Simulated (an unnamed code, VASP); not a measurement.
# Ga2SnO4 in VASP and in the unnamed code

```
CELL_PARAMETERS angstrom
1.75988 1.01607 8.86792
-1.75988 1.01607 8.86792
0.00000 -2.03214 8.86792
ATOMIC_POSITIONS crystal
Ga 0.78798 0.78798 0.78798
Ga 0.21202 0.21202 0.21202
Sn 0.00000 0.00000 0.00000
O 0.13575 0.13575 0.13575
O 0.72000 0.72000 0.72000
O 0.86425 0.86425 0.86425
O 0.28000 0.28000 0.28000
```

Alike in both runs: functional PBE; k mesh 12 × 12 × 12; occupations gaussian, width 0.1 eV; no spin polarisation.

The unnamed code relaxed the structure, and its values are those at the end. VASP's run is a single point on that final structure, the one shown.

|  | VASP | unnamed code |
| --- | --- | --- |
| version | VASP 6.6.1 | unnamed code |
| potentials or method | VASP PAW PBE potentials, release 64 (Ga_d, Sn_d, O) | scalar-relativistic, plane waves, PAW |
| plane-wave cutoff (eV) | 520 | 420 |
| valence electrons in the cell | 64 | 64 |

|  | VASP | unnamed code | unnamed code less VASP |
| --- | --- | --- | --- |
| gap on the k mesh at the Fermi level (eV) | none | none | - |
| pressure (GPa) | 0.4 | 0.0 | -0.39 |
| rms of the force components (eV/Å) | 0.018 | 0.001 | -0.0167 |

A gap of «none» marks a metal or a gap that the smearing closes. The functional is the same, so the differences come from potentials, cutoffs and numerics.

Time and hardware:

- unnamed code: 162 s of wall time on 1 thread of an Intel Xeon 6975P-C (Granite Rapids), started by `dft run input.yaml --threads 1 --pin off --max-ram 2560MiB --backend cpu --events-out ev --progress --plain --runs-dir out`.

Each run was timed once on a shared host, so it is rough. The unnamed code's time covers its whole relaxation, of 9 steps. The unnamed code was a development build. These times show the scale of the cost.
